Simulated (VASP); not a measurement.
# SiO2 in VASP: notebook

The runs below take SiO2 through single point, relaxation of cell and atoms, with r2SCAN.

All numbers are computed with VASP 6.6.1; they aren't measurements. Logs are shortened: lines on timing, memory, paths and dates and some standing lists are left out, and cuts for length are marked.

**1. The cell of the first run**

Symmetry: P4_2/mnm, No. 136, tetragonal system. The conventional cell has a = 4.185 Å, b = 4.185 Å, c = 2.668 Å, α = 90.00°, β = 90.00°, γ = 90.00°. Si (site symmetry mmm) has 6 O at 1.76 to 1.81 Å within 2.3 Å. Within 2.3 Å of O (site symmetry m2m) lie 3 Si at 1.76 to 1.81 Å and 1 O at 2.29 Å.

**2. Single point, r2SCAN**

POSCAR reads:

```
SiO2
1.0
    4.1847609753      0.0000000000      0.0000000000
    0.0000000000      4.1848755123      0.0000000000
    0.0000000000      0.0000000000      2.6684812872
Si O
2 4
Direct
    0.5000000000      0.5000000000      0.5000000000
    0.0000000000      0.0000000000      0.0000000000
    0.3063106099      0.3063339702      0.0000000000
    0.8063106099      0.1936660298      0.5000000000
    0.1936893901      0.8063339702      0.5000000000
    0.6936893901      0.6936660298      0.0000000000
```

INCAR.step1 reads:

```
PREC = Accurate
ENCUT = 520
ISMEAR = 0
SIGMA = 0.1
LREAL = False
LASPH = True
NELM = 100
NBANDS = 25
GGA = PE
ALGO = Normal
EDIFF = 1E-4
LWAVE = True
LCHARG = False
```

INCAR.step2 reads:

```
PREC = Accurate
ENCUT = 520
EDIFF = 1E-6
ISMEAR = 0
SIGMA = 0.1
LREAL = False
LASPH = True
NELM = 100
ALGO = Normal
ISIF = 2
LWAVE = False
LCHARG = False
METAGGA = R2SCAN
LMIXTAU = True
NBANDS = 25
ISTART = 1
```

KPOINTS reads:

```
regular mesh
0
Gamma
  4 4 6
```

Potentials or basis: VASP PAW PBE potentials, release 64 (Si, O).

Started as:

```sh
$ cat potpaw_PBE.64/Si/POTCAR potpaw_PBE.64/O/POTCAR > POTCAR
$ cp INCAR.step1 INCAR
$ mpirun -np 1 vasp_std > vasp.out
$ cp INCAR.step2 INCAR
$ mpirun -np 1 vasp_std > vasp.out
```

OUTCAR:

```text
PREC = Accurate
   ENCUT = 520
   EDIFF = 1E-6
   ISMEAR = 0
   LREAL = False
   LASPH = True
   NELM = 100
   ISIF = 2
   METAGGA = R2SCAN
   ISTART = 1

 ion  position               nearest neighbor table
   1  0.500  0.500  0.500-   3 1.76   6 1.76   3 1.76   6 1.76   5 1.81   4 1.81
   2  0.000  0.000  0.000-   4 1.76   5 1.76   4 1.76   5 1.76   3 1.81   6 1.81
   3  0.306  0.306  0.000-   1 1.76   1 1.76   2 1.81
   4  0.806  0.194  0.500-   2 1.76   2 1.76   1 1.81
   5  0.194  0.806  0.500-   2 1.76   2 1.76   1 1.81
   6  0.694  0.694  0.000-   1 1.76   1 1.76   2 1.81

  LATTYP: Found a simple orthorhombic cell.
 ALAT       =     2.6684812872
 B/A-ratio  =     1.5682182204
 C/A-ratio  =     1.5682611425

  Lattice vectors:

 A1 = (   0.0000000000,   0.0000000000,   2.6684812872)
 A2 = (   4.1847609753,   0.0000000000,   0.0000000000)
 A3 = (   0.0000000000,   4.1848755123,   0.0000000000)

Analysis of symmetry for initial positions (statically):
=====================================================================
 Subroutine PRICEL returns:
 Original cell was already a primitive cell.

 Routine SETGRP: Setting up the symmetry group for a
 simple orthorhombic supercell.

 Subroutine GETGRP returns: Found  8 space group operations
 (whereof  4 operations were pure point group operations)
 out of a pool of  8 trial point group operations.

The static configuration has the point symmetry C_2h.
 The point group associated with its full space group is D_2h.

Analysis of symmetry for dynamics (positions and initial velocities):
=====================================================================
 Subroutine PRICEL returns:
 Original cell was already a primitive cell.

 Routine SETGRP: Setting up the symmetry group for a
 simple orthorhombic supercell.

 Subroutine GETGRP returns: Found  8 space group operations
 (whereof  4 operations were pure point group operations)
 out of a pool of  8 trial point group operations.

The dynamic configuration has the point symmetry C_2h.
 The point group associated with its full space group is D_2h.

 Subroutine INISYM returns: Found  8 space group operations
 (whereof  4 operations are pure point group operations),
 and found     1 'primitive' translations

----------------------------------------------------------------------------------------
[... 96 lines left out ...]
   LNONCOLLINEAR =      F non collinear calculations
   LSORBIT =      F    spin-orbit coupling
   LASPH  =      T    aspherical Exc in radial PAW
   ENCUT  =  520.0 eV  38.22 Ry    6.18 a.u.   7.78  7.78  4.96*2*pi/ulx,y,z
   NELM   =    100;   NELMIN=  2; NELMDL=  0     # of ELM steps
   EDIFF  = 0.1E-05   stopping-criterion for ELM
   LREAL  =      F    real-space projection
   EDIFFG = 0.1E-04   stopping-criterion for IOM
   NSW    =      0    number of steps for IOM
   IBRION =     -1    ionic relax: 0-MD 1-quasi-New 2-CG
   NFREE  =      0    steps in history (QN), initial steepest desc. (CG)
   ISIF   =      2    stress and relaxation
   ISYM   =      2    0-nonsym 1-usesym 2-fastsym
   POTIM  = 0.5000    time-step for ionic-motion
   TEBEG  =    0.0;   TEEND  =   0.0 temperature during run
   PSTRESS=    0.0 pullay stress
   NELECT =      32.0000    total number of electrons
   NUPDOWN=      -1.0000    fix difference up-down
   EMIN   =  10.00;   EMAX   =-10.00  energy-range for DOS
   EFERMI =   0.00;   METHOD = LEGACY
   ISMEAR =     0;   SIGMA  =   0.10  broadening in eV -4-tet -1-fermi 0-gaus
   EFERMI_NEDOS =   21; number of points for ismear=-14 and -15
   IALGO  =     38    algorithm
   IMIX   =      4    mixing-type and parameters
     AMIX     =   0.40;   BMIX     =  1.00
     AMIX_MAG =   1.60;   BMIX_MAG =  1.00
  volume/ion in A,a.u.               =       7.79        52.56
  Fermi-wavevector in a.u.,A,eV,Ry     =   1.442954  2.726787 28.328896  2.082115
  Thomas-Fermi vector in A             =   2.561416
   LORBIT       =      0    0 simple, 1 ext, 2 COOP (PROOUT), +10 PAW based schemes
   METAGGA = R2SCAN    functional components
   LHFCALC =     F    Hartree Fock is set to
   AEXX    =    0.0000 exact exchange contribution
   IVDW    =     0    specifies the selected vdW correction
   LEPSILON=     F    determine dielectric tensor
   LRPA    =     F    only Hartree local field effects (RPA)
 non-spin polarized calculation
 Gauss-broadening in eV      SIGMA  =   0.10
  energy-cutoff  :      520.00
  volume of cell :       46.73
 maximum number of plane-waves:      1282
 NGX is ok and might be reduce to    32
   NGX = 15   NGY = 15   NGZ =  9

 number of electron      31.9999977 magnetization

 Free energy of the ion-electron system (eV)
  ---------------------------------------------------
  ext. energy  EPLUGINS =         0.00000000
  ---------------------------------------------------
  free energy    TOTEN  =       -58.78478534 eV

  energy without entropy =      -58.78478534  energy(sigma->0) =      -58.78478534

 E-fermi :   8.3017     XC(G=0): -12.8678

 val. band max:        7.7893248964   @ k =   0.0000   0.0000   0.0000
 cond. band min:      14.3130551256   @ k =   0.0000   0.0000   0.0000
 fundamental gap:      6.5237302292
 Fermi energy:         8.3016714151

 k-point     1 :       0.0000    0.0000    0.0000
  band No.  band energies     occupation
      1     -15.7458      2.00000
      2     -12.1560      2.00000
      3     -12.1560      2.00000
      4     -11.9103      2.00000
      5      -3.2280      2.00000
      6       1.2889      2.00000
[... 661 lines left out ...]
     24      22.8278      0.00000
     25      23.3709      0.00000

 [... further k-points ...]
[... 5 lines left out ...]
  --------------------------------------------------------------------------------------
  -------------------------------------------------------------------------------------
  Total        0.1073398      0.1064166      0.3352448     -0.0000000      0.0000000      0.0000000
  in kB        3.6800539      3.6484027     11.4935799     -0.0000000      0.0000000      0.0000000
  external PRESSURE =       6.2740122 kB  Pullay stress =       0.0000000 kB

 VOLUME and BASIS-vectors are now :
 -----------------------------------------------------------------------------
  energy-cutoff  :      520.00
  volume of cell :       46.73
      direct lattice vectors                 reciprocal lattice vectors
     4.184760975  0.000000000  0.000000000     0.238962274  0.000000000  0.000000000
     0.000000000  4.184875512  0.000000000     0.000000000  0.238955734  0.000000000
     0.000000000  0.000000000  2.668481287     0.000000000  0.000000000  0.374744993

 POSITION                                       TOTAL-FORCE (eV/Angst)
 -----------------------------------------------------------------------------------
      2.09238      2.09244      1.33424         0.000000      0.000000      0.000000
      0.00000      0.00000      0.00000         0.000000      0.000000      0.000000
      1.28184      1.28197      0.00000        -0.047662     -0.047830      0.000000
      3.37422      0.81047      1.33424        -0.047662      0.047830      0.000000
      0.81054      3.37441      1.33424         0.047662     -0.047830      0.000000
      2.90292      2.90291      0.00000         0.047662      0.047830      0.000000
 -----------------------------------------------------------------------------------
    total drift:                                0.000000      0.000000      0.000000

  FREE ENERGIE OF THE ION-ELECTRON SYSTEM (eV)
  ---------------------------------------------------
  free  energy   TOTEN  =       -58.7847853356 eV

  energy  without entropy=      -58.7847853356  energy(sigma->0) =      -58.78478534
```

Wall time 39 s (1 thread of Intel Xeon 6975P-C (Granite Rapids), shared host); peak memory 0.17 GiB.

Results:

| Item | Value |
| --- | --- |
| Free energy | -58.7848 eV |
| Pressure | 0.6 GPa |
| Largest force | 0.068 eV/Å |
| Band gap on the k mesh | 6.52 eV |

Forces in eV/Å, atoms in the order of the input:
```
Si   0.000  0.000  0.000
Si   0.000  0.000  0.000
O   -0.048 -0.048  0.000
O   -0.048  0.048  0.000
O    0.048 -0.048  0.000
O    0.048  0.048  0.000
```

Stress tensor (GPa, compression positive):
```
0.37 0.00 0.00
0.00 0.36 0.00
0.00 0.00 1.15
```

Levels at points of the mesh, in eV from the valence-band top:
```tsv
k point	band 14	band 15	band 16	band 17	band 18	band 19
(0.00, 0.00, 0.00)	-0.88	-0.88	0.00	6.52	7.63	9.48
(0.50, 0.00, 0.00)	-2.72	-1.08	-1.08	8.70	8.70	10.06
(0.00, 0.50, 0.00)	-2.72	-1.08	-1.08	8.70	8.70	10.06
(0.50, 0.50, 0.00)	-2.67	-2.32	-2.32	8.39	8.39	11.05
(0.00, 0.00, 0.50)	-3.10	-2.71	-2.71	10.15	10.15	13.75
(0.50, 0.00, 0.50)	-2.31	-1.80	-1.80	9.82	9.82	10.89
(0.00, 0.50, 0.50)	-2.31	-1.80	-1.80	9.82	9.82	10.89
(0.50, 0.50, 0.50)	-1.79	-1.60	-1.60	8.18	8.18	11.99
```

Caveat: the PAW data sets were made with another functional, which shifts forces and pressure a little.

**3. Single point, r2SCAN**

POSCAR reads:

```
SiO2
1.0
    4.1854871830      0.0000000000      0.0000000000
    0.0000000000      4.1854997400      0.0000000000
    0.0000000000      0.0000000000      2.6687283637
Si O
2 4
Direct
    0.5000000000      0.5000000000      0.5000000000
    0.0000000000      0.0000000000      0.0000000000
    0.3061123782      0.3061158763      0.0000000000
    0.8061123782      0.1938841237      0.5000000000
    0.1938876218      0.8061158763      0.5000000000
    0.6938876218      0.6938841237      0.0000000000
```

INCAR.step1 reads:

```
SYSTEM = SiO2
  ALGO = Normal
  EDIFF = 1E-4
  ENCUT = 520
  GGA = PE
  ISMEAR = 0
  LASPH = .TRUE.
  LCHARG = .FALSE.
  LREAL = .FALSE.
  LWAVE = .TRUE.
  NBANDS = 25
  NELM = 80
  PREC = Accurate
  SIGMA = 0.02
```

INCAR.step2 reads:

```
SYSTEM = SiO2
  ALGO = Normal
  EDIFF = 1E-6
  ENCUT = 520
  ISIF = 2
  ISMEAR = 0
  ISTART = 1
  LASPH = .TRUE.
  LCHARG = .FALSE.
  LMIXTAU = .TRUE.
  LREAL = .FALSE.
  LWAVE = .FALSE.
  METAGGA = R2SCAN
  NBANDS = 25
  NELM = 80
  PREC = Accurate
  SIGMA = 0.02
```

KPOINTS reads:

```
k-points
0
G
  6 6 8
  0 0 0
```

Potentials or basis: VASP PAW PBE potentials, release 64 (Si, O).

Started as:

```sh
$ cat potpaw_PBE.64/Si/POTCAR potpaw_PBE.64/O/POTCAR > POTCAR
$ cp INCAR.step1 INCAR
$ mpirun -np 1 vasp_std > vasp.out
$ cp INCAR.step2 INCAR
$ mpirun -np 1 vasp_std > vasp.out
```

OUTCAR:

```text
SYSTEM = SiO2
   EDIFF = 1E-6
   ENCUT = 520
   ISIF = 2
   ISMEAR = 0
   ISTART = 1
   LASPH = .TRUE.
   LREAL = .FALSE.
   METAGGA = R2SCAN
   NELM = 80
   PREC = Accurate

 ion  position               nearest neighbor table
   1  0.500  0.500  0.500-   3 1.76   6 1.76   3 1.76   6 1.76   5 1.81   4 1.81
   2  0.000  0.000  0.000-   4 1.76   5 1.76   4 1.76   5 1.76   3 1.81   6 1.81
   3  0.306  0.306  0.000-   1 1.76   1 1.76   2 1.81
   4  0.806  0.194  0.500-   2 1.76   2 1.76   1 1.81
   5  0.194  0.806  0.500-   2 1.76   2 1.76   1 1.81
   6  0.694  0.694  0.000-   1 1.76   1 1.76   2 1.81

  LATTYP: Found a simple tetragonal cell.
 ALAT       =     4.1854871830
 C/A-ratio  =     0.6376147500

  Lattice vectors:

 A1 = (   4.1854871830,   0.0000000000,   0.0000000000)
 A2 = (   0.0000000000,   4.1854997400,   0.0000000000)
 A3 = (   0.0000000000,   0.0000000000,   2.6687283637)

Analysis of symmetry for initial positions (statically):
=====================================================================
 Subroutine PRICEL returns:
 Original cell was already a primitive cell.

[... 176 lines left out ...]
  free energy    TOTEN  =       -58.78560669 eV

  energy without entropy =      -58.78560669  energy(sigma->0) =      -58.78560669

 E-fermi :   7.9959     XC(G=0): -12.8662

 val. band max:        7.7864708907   @ k =   0.0000   0.0000   0.0000
 cond. band min:      14.2942923196   @ k =   0.0000   0.0000   0.0000
 fundamental gap:      6.5078214289
 Fermi energy:         7.9959277466

 k-point     1 :       0.0000    0.0000    0.0000
  band No.  band energies     occupation
      1     -15.7443      2.00000
      2     -12.1613      2.00000
      3     -12.1613      2.00000
      4     -11.9030      2.00000
      5      -3.2432      2.00000
      6       1.2811      2.00000
[... 661 lines left out ...]
     24      21.8262      0.00000
     25      22.6192      0.00000

 [... further k-points ...]
[... 5 lines left out ...]
  --------------------------------------------------------------------------------------
  -------------------------------------------------------------------------------------
  Total        0.0168395      0.0168396      0.2904091     -0.0000000      0.0000000      0.0000000
  in kB        0.5770874      0.5770908      9.9522928     -0.0000000      0.0000000      0.0000000
  external PRESSURE =       3.7021570 kB  Pullay stress =       0.0000000 kB

 VOLUME and BASIS-vectors are now :
 -----------------------------------------------------------------------------
  energy-cutoff  :      520.00
  volume of cell :       46.75
      direct lattice vectors                 reciprocal lattice vectors
     4.185487183  0.000000000  0.000000000     0.238920813  0.000000000  0.000000000
     0.000000000  4.185499740  0.000000000     0.000000000  0.238920096  0.000000000
     0.000000000  0.000000000  2.668728364     0.000000000  0.000000000  0.374710298

 POSITION                                       TOTAL-FORCE (eV/Angst)
 -----------------------------------------------------------------------------------
      2.09274      2.09275      1.33436         0.000000      0.000000      0.000000
      0.00000      0.00000      0.00000         0.000000      0.000000      0.000000
      1.28123      1.28125      0.00000        -0.015936     -0.015936     -0.000000
      3.37397      0.81150      1.33436        -0.015936      0.015936      0.000000
      0.81151      3.37400      1.33436         0.015936     -0.015936     -0.000000
      2.90426      2.90425      0.00000         0.015936      0.015936      0.000000
 -----------------------------------------------------------------------------------
    total drift:                                0.000000      0.000000      0.000000

  FREE ENERGIE OF THE ION-ELECTRON SYSTEM (eV)
  ---------------------------------------------------
  free  energy   TOTEN  =       -58.7856066934 eV

  energy  without entropy=      -58.7856066934  energy(sigma->0) =      -58.78560669
```

OUTCAR.step1:

```text
SYSTEM = SiO2
   EDIFF = 1E-4
   ENCUT = 520
   GGA = PE
   ISMEAR = 0
   LASPH = .TRUE.
   LREAL = .FALSE.
   NELM = 80
[... 910 lines left out ...]
      3.37397      0.81150      1.33436        -0.071988      0.071988      0.000000
      0.81151      3.37400      1.33436         0.071988     -0.071988      0.000000
      2.90426      2.90425      0.00000         0.071988      0.071988      0.000000
 -----------------------------------------------------------------------------------
    total drift:                                0.000000      0.000000      0.000000

  FREE ENERGIE OF THE ION-ELECTRON SYSTEM (eV)
  ---------------------------------------------------
  free  energy   TOTEN  =       -46.2700641084 eV

  energy  without entropy=      -46.2700641084  energy(sigma->0) =      -46.27006411
```

Run time: 52 s. Hardware: 1 thread of Intel Xeon 6975P-C (Granite Rapids), shared host; peak memory 0.18 GiB.

Results:

```
Free energy            : -58.7856 eV
Pressure               : 0.4 GPa
Largest force          : 0.023 eV/Å
Band gap on the k mesh : 6.51 eV
```

Forces in eV/Å, atoms in the order of the input:
```
Si   0.000  0.000  0.000
Si   0.000  0.000  0.000
O   -0.016 -0.016  0.000
O   -0.016  0.016  0.000
O    0.016 -0.016  0.000
O    0.016  0.016  0.000
```

Caveat: the PAW data sets were made with another functional, which shifts forces and pressure a little.

(Part 1 of 2 ends here.)
